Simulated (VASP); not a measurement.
# SnO (P4/nmm) in VASP: further runs

Runs on SnO. Level: PBEsol. Tasks: single point.

Program: VASP 6.6.1. These are calculated values, not measurements. Logs are shortened: lines on timing, memory, paths and dates and some standing lists are left out, and cuts for length are marked.

## 1. The cell of the first run

It takes space group P4/nmm (No. 129, tetragonal). The conventional cell has a = 3.805 Å, b = 3.805 Å, c = 4.750 Å, α = 90.00°, β = 90.00°, γ = 90.00°. Within 2.9 Å of Sn (site symmetry 4mm) lie 4 O at 2.22 Å. O (site symmetry -4m2) has 4 Sn at 2.22 Å and 4 O at 2.69 Å within 2.9 Å.

## 2. Single point, PBEsol

File INCAR:

```
  PREC = Accurate
  ENCUT = 520
  EDIFF = 1E-6
  ISMEAR = 0
  SIGMA = 0.15
  LREAL = F
  LASPH = T
  NELM = 60
  ALGO = Fast
  ISIF = 2
  LWAVE = F
  LCHARG = T
  GGA = PS
  LELF = T
  LVHAR = T
  NBANDS = 28
```

File KPOINTS:

```
Automatic mesh
0
Gamma
  10 10 8
```

File POSCAR:

```
SnO
1.0
    3.8046173858      0.0000000000      0.0000000000
    0.0000000000      3.8046173858      0.0000000000
    0.0000000000      0.0000000000      4.7499281069
Sn O
2 2
Direct
    0.0000000000      0.5000000000      0.2425296443
    0.5000000000      0.0000000000      0.7574703557
    0.0000000000      0.0000000000      0.0000000000
    0.5000000000      0.5000000000      0.0000000000
```

Potentials or basis: VASP PAW PBE potentials, release 64 (Sn_d, O).

Run with:

```console
$ cat potpaw_PBE.64/Sn_d/POTCAR potpaw_PBE.64/O/POTCAR > POTCAR
$ mpirun -np 1 vasp_std > vasp.out
```

OUTCAR:

```text
PREC = Accurate
   ENCUT = 520
   EDIFF = 1E-6
   ISMEAR = 0
   LREAL = F
   LASPH = T
   NELM = 60
   ISIF = 2
   GGA = PS

 ion  position               nearest neighbor table
   1  0.000  0.500  0.243-   3 2.22   4 2.22   3 2.22   4 2.22   2 3.54   2 3.54   2 3.54   2 3.54
                             2 3.64   2 3.64   2 3.64   2 3.64
   2  0.500  0.000  0.757-   3 2.22   4 2.22   4 2.22   3 2.22   1 3.54   1 3.54   1 3.54   1 3.54
                             1 3.64   1 3.64   1 3.64   1 3.64
   3  0.000  0.000  0.000-   1 2.22   2 2.22   1 2.22   2 2.22
   4  0.500  0.500  0.000-   1 2.22   2 2.22   2 2.22   1 2.22

  LATTYP: Found a simple tetragonal cell.
 ALAT       =     3.8046173858
 C/A-ratio  =     1.2484640702

  Lattice vectors:

 A1 = (   3.8046173858,   0.0000000000,   0.0000000000)
 A2 = (   0.0000000000,   3.8046173858,   0.0000000000)
 A3 = (   0.0000000000,   0.0000000000,   4.7499281069)

Analysis of symmetry for initial positions (statically):
=====================================================================
 Subroutine PRICEL returns:
 Original cell was already a primitive cell.

 Routine SETGRP: Setting up the symmetry group for a
 simple tetragonal supercell.

 Subroutine GETGRP returns: Found 16 space group operations
 (whereof  8 operations were pure point group operations)
 out of a pool of 16 trial point group operations.

The static configuration has the point symmetry D_2d.
 The point group associated with its full space group is D_4h.

Analysis of symmetry for dynamics (positions and initial velocities):
=====================================================================
 Subroutine PRICEL returns:
 Original cell was already a primitive cell.

 Routine SETGRP: Setting up the symmetry group for a
 simple tetragonal supercell.

 Subroutine GETGRP returns: Found 16 space group operations
 (whereof  8 operations were pure point group operations)
 out of a pool of 16 trial point group operations.

The dynamic configuration has the point symmetry D_2d.
 The point group associated with its full space group is D_4h.

 Subroutine INISYM returns: Found 16 space group operations
 (whereof  8 operations are pure point group operations),
 and found     1 'primitive' translations

----------------------------------------------------------------------------------------

                                     Primitive cell
[... 94 lines left out ...]
   NELM   =     60;   NELMIN=  2; NELMDL= -5     # of ELM steps
   EDIFF  = 0.1E-05   stopping-criterion for ELM
   LREAL  =      F    real-space projection
   EDIFFG = 0.1E-04   stopping-criterion for IOM
   NSW    =      0    number of steps for IOM
   IBRION =     -1    ionic relax: 0-MD 1-quasi-New 2-CG
   NFREE  =      0    steps in history (QN), initial steepest desc. (CG)
   ISIF   =      2    stress and relaxation
   ISYM   =      2    0-nonsym 1-usesym 2-fastsym
   POTIM  = 0.5000    time-step for ionic-motion
   TEBEG  =    0.0;   TEEND  =   0.0 temperature during run
   PSTRESS=    0.0 pullay stress
   NELECT =      40.0000    total number of electrons
   NUPDOWN=      -1.0000    fix difference up-down
   EMIN   =  10.00;   EMAX   =-10.00  energy-range for DOS
   EFERMI =   0.00;   METHOD = LEGACY
   ISMEAR =     0;   SIGMA  =   0.15  broadening in eV -4-tet -1-fermi 0-gaus
   EFERMI_NEDOS =   21; number of points for ismear=-14 and -15
   IALGO  =     68    algorithm
   IMIX   =      4    mixing-type and parameters
     AMIX     =   0.40;   BMIX     =  1.00
     AMIX_MAG =   1.60;   BMIX_MAG =  1.00
  volume/ion in A,a.u.               =      17.19       116.00
  Fermi-wavevector in a.u.,A,eV,Ry     =   1.366654  2.582601 25.412178  1.867742
  Thomas-Fermi vector in A             =   2.492775
   LORBIT       =      0    0 simple, 1 ext, 2 COOP (PROOUT), +10 PAW based schemes
   GGA     = PS    functional components
   LHFCALC =     F    Hartree Fock is set to
   AEXX    =    0.0000 exact exchange contribution
   IVDW    =     0    specifies the selected vdW correction
   LEPSILON=     F    determine dielectric tensor
   LRPA    =     F    only Hartree local field effects (RPA)
 non-spin polarized calculation
 RMM-DIIS sequential band-by-band and
 Gauss-broadening in eV      SIGMA  =   0.15
  energy-cutoff  :      520.00
  volume of cell :       68.76
 maximum number of plane-waves:      1868
   NGX = 15   NGY = 15   NGZ = 17

 number of electron      39.9999992 magnetization

 Free energy of the ion-electron system (eV)
  ---------------------------------------------------
  ext. energy  EPLUGINS =         0.00000000
  ---------------------------------------------------
  free energy    TOTEN  =       -24.21524288 eV

  energy without entropy =      -24.21363663  energy(sigma->0) =      -24.21443976

 E-fermi :   7.3053     XC(G=0): -10.5984

 val. band max:        7.2291749573   @ k =   0.1000   0.0000   0.0000
 cond. band min:       7.3840125348   @ k =   0.5000   0.5000   0.1250
 fundamental gap:      0.1548375775
 Fermi energy:         7.3053024580

 k-point     1 :       0.0000    0.0000    0.0000
  band No.  band energies     occupation
      1     -14.7061      2.00000
      2     -14.2617      2.00000
      3     -14.2617      2.00000
      4     -14.2508      2.00000
      5     -14.2093      2.00000
      6     -14.2069      2.00000
[... 733 lines left out ...]
     27      14.3399      0.00000
     28      16.6390      0.00000

 [... further k-points ...]

------------------------ aborting loop because EDIFF is reached ----------------------------------------

  FORCE on cell =-STRESS in cart. coord.  units (eV):
  Direction    XX          YY          ZZ          XY          YZ          ZX
  --------------------------------------------------------------------------------------
  -------------------------------------------------------------------------------------
  Total        0.1224382      0.1224382      0.1339064      0.0000000      0.0000000      0.0000000
  in kB        2.8531088      2.8531088      3.1203474      0.0000000      0.0000000      0.0000000
  external PRESSURE =       2.9421883 kB  Pullay stress =       0.0000000 kB

 VOLUME and BASIS-vectors are now :
 -----------------------------------------------------------------------------
  energy-cutoff  :      520.00
  volume of cell :       68.76
      direct lattice vectors                 reciprocal lattice vectors
     3.804617386  0.000000000  0.000000000     0.262838519  0.000000000  0.000000000
     0.000000000  3.804617386  0.000000000     0.000000000  0.262838519  0.000000000
     0.000000000  0.000000000  4.749928107     0.000000000  0.000000000  0.210529502

 POSITION                                       TOTAL-FORCE (eV/Angst)
 -----------------------------------------------------------------------------------
      0.00000      1.90231      1.15200        -0.000000     -0.000000      0.098041
      1.90231      0.00000      3.59793         0.000000     -0.000000     -0.098041
      0.00000      0.00000      0.00000        -0.000000     -0.000000      0.000000
      1.90231      1.90231      0.00000        -0.000000      0.000000      0.000000
 -----------------------------------------------------------------------------------
    total drift:                                0.000000      0.000000      0.000000

  FREE ENERGIE OF THE ION-ELECTRON SYSTEM (eV)
  ---------------------------------------------------
  free  energy   TOTEN  =       -24.2152428813 eV

  energy  without entropy=      -24.2136366322  energy(sigma->0) =      -24.21443976
```

OSZICAR:

```text
N       E                     dE             d eps       ncg     rms          rms(c)
DAV:   1     0.413888551809E+03    0.41389E+03   -0.19892E+04  6080   0.219E+03
DAV:   2     0.352060513834E+02   -0.37868E+03   -0.36380E+03  6032   0.542E+02
DAV:   3    -0.244999393930E+02   -0.59706E+02   -0.58477E+02  6792   0.179E+02
DAV:   4    -0.273657378220E+02   -0.28658E+01   -0.28494E+01  6716   0.415E+01
DAV:   5    -0.274344785811E+02   -0.68741E-01   -0.68730E-01  6468   0.698E+00    0.108E+01
RMM:   6    -0.243913772114E+02    0.30431E+01   -0.87530E+00  7461   0.152E+01    0.432E+00
RMM:   7    -0.242476745325E+02    0.14370E+00   -0.63659E-01  7830   0.619E+00    0.235E+00
RMM:   8    -0.242292765551E+02    0.18398E-01   -0.23794E-01  7720   0.330E+00    0.867E-01
RMM:   9    -0.242143784626E+02    0.14898E-01   -0.33291E-02  7953   0.123E+00    0.239E-01
RMM:  10    -0.242151945024E+02   -0.81604E-03   -0.96622E-03  8188   0.630E-01    0.138E-01
RMM:  11    -0.242151906219E+02    0.38805E-05   -0.16691E-03  8190   0.337E-01    0.241E-02
RMM:  12    -0.242152299765E+02   -0.39355E-04   -0.66352E-04  8578   0.181E-01    0.164E-02
RMM:  13    -0.242152405586E+02   -0.10582E-04   -0.11717E-04  8908   0.731E-02    0.110E-02
RMM:  14    -0.242152431072E+02   -0.25486E-05   -0.26249E-05  7395   0.313E-02    0.615E-03
RMM:  15    -0.242152428813E+02    0.22590E-06   -0.28705E-06  4845   0.120E-02
   1 F= -.24215243E+02 E0= -.24214440E+02  d E =-.160625E-02
```

stdout:

```text
POSCAR found type information on POSCAR SnO
 POSCAR found :  2 types and       4 ions
 scaLAPACK will be used
 -----------------------------------------------------------------------------
|                                                                             |
|                                                                             |
|     You enforced a specific xc type in the INCAR file but a different       |
|     I HOPE YOU KNOW WHAT YOU ARE DOING!                                     |
|                                                                             |
 -----------------------------------------------------------------------------

 LDA part: xc-table for (Slater+PW92), standard interpolation
 POSCAR, INCAR and KPOINTS ok, starting setup
 FFT: planning ... GRIDC
 FFT: planning ... GRID_SOFT
 FFT: planning ... GRID
 WAVECAR not read
 entering main loop
WARNING in EDDRMM: call to ZHEGV failed, returncode =   8  4     26
WARNING in EDDRMM: call to ZHEGV failed, returncode =   8  4     26
WARNING in EDDRMM: call to ZHEGV failed, returncode =   6  3     26
```

Wall time 5.1 min (1 thread of Oxide Virtual Turin-like, shared host); peak memory 0.25 GiB.

Results:

| Item | Value |
| --- | --- |
| Free energy | -24.2152 eV |
| Pressure | 0.3 GPa |
| Largest force | 0.098 eV/Å |
| Band gap on the k mesh | zero (bands 20 and 21 overlap by 0.10 eV) |

Forces in eV/Å, atoms in the order of the input:
```
Sn   0.000  0.000  0.098
Sn   0.000  0.000 -0.098
O    0.000  0.000  0.000
O    0.000  0.000  0.000
```

Levels at points of the mesh, in eV from the Fermi level:
```csv
k point,band 18,band 19,band 20,band 21,band 22,band 23
"(0.00, 0.00, 0.00)",-3.28,-3.28,-0.09,2.04,4.43,4.48
"(0.50, 0.00, 0.00)",-4.98,-2.86,-2.86,3.17,3.17,5.76
"(0.50, 0.50, 0.00)",-2.61,-1.97,-1.97,-0.17,-0.17,4.33
"(0.00, 0.00, 0.50)",-3.29,-3.08,-2.29,1.50,2.70,2.70
"(0.50, 0.00, 0.50)",-4.94,-1.82,-1.82,2.56,2.56,5.22
"(0.50, 0.50, 0.50)",-2.87,-2.61,-2.61,2.20,2.20,4.07
```

Caveat: semilocal functionals underestimate gaps, and a narrow one can read as zero; the PAW data sets were made with another functional, which shifts forces and pressure a little; spin-orbit coupling is left out, which moves the levels of the heavy elements.

## 3. Single point, PBEsol

File INCAR:

```
SYSTEM = SnO
PREC = Accurate
ENCUT = 520
EDIFF = 1E-6
ISMEAR = 0
SIGMA = 0.1
LREAL = .FALSE.
LASPH = .TRUE.
NELM = 60
ALGO = Fast
ISIF = 2
LWAVE = .FALSE.
LCHARG = .TRUE.
GGA = PS
LELF = .TRUE.
LVHAR = .TRUE.
NBANDS = 28
```

File KPOINTS:

```
regular mesh
0
G
  12 12 10
  0 0 0
```

POSCAR is that of step 2.

Potentials or basis: VASP PAW PBE potentials, release 64 (Sn_d, O).

Run with:

```console
$ cat potpaw_PBE.64/Sn_d/POTCAR potpaw_PBE.64/O/POTCAR > POTCAR
$ mpirun -np 1 vasp_std > vasp.out
```

It took 7.1 min on 1 thread of Oxide Virtual Turin-like, shared host; peak memory 0.32 GiB.

The run converged. Its results:

```yaml
Free_energy: -24.2146 eV
Pressure: 0.3 GPa
Largest_force: 0.092 eV/Å
Band_gap_on_the_k_mesh: zero (bands 20 and 21 overlap by 0.10 eV)
```

Forces in eV/Å, atoms in the order of the input:
```
Sn   0.000  0.000  0.092
Sn   0.000  0.000 -0.092
O    0.000  0.000  0.000
O    0.000  0.000  0.000
```

Levels at points of the mesh, in eV from the Fermi level:
| k point | band 18 | band 19 | band 20 | band 21 | band 22 | band 23 |
| --- | --- | --- | --- | --- | --- | --- |
| (0.00, 0.00, 0.00) | -3.25 | -3.25 | -0.06 | 2.07 | 4.46 | 4.51 |
| (0.50, 0.00, 0.00) | -4.96 | -2.83 | -2.83 | 3.20 | 3.20 | 5.79 |
| (0.50, 0.50, 0.00) | -2.58 | -1.94 | -1.94 | -0.15 | -0.15 | 4.35 |
| (0.00, 0.00, 0.50) | -3.27 | -3.05 | -2.26 | 1.53 | 2.72 | 2.72 |
| (0.50, 0.00, 0.50) | -4.91 | -1.79 | -1.79 | 2.59 | 2.59 | 5.25 |
| (0.50, 0.50, 0.50) | -2.85 | -2.58 | -2.58 | 2.23 | 2.23 | 4.10 |

Caveat: semilocal functionals underestimate gaps, and a narrow one can read as zero; the PAW data sets were made with another functional, which shifts forces and pressure a little; spin-orbit coupling is left out, which moves the levels of the heavy elements.

[end of part 1 of 2]

The gap in the log of VASP goes by the Fermi energy; the results here count the filled bands.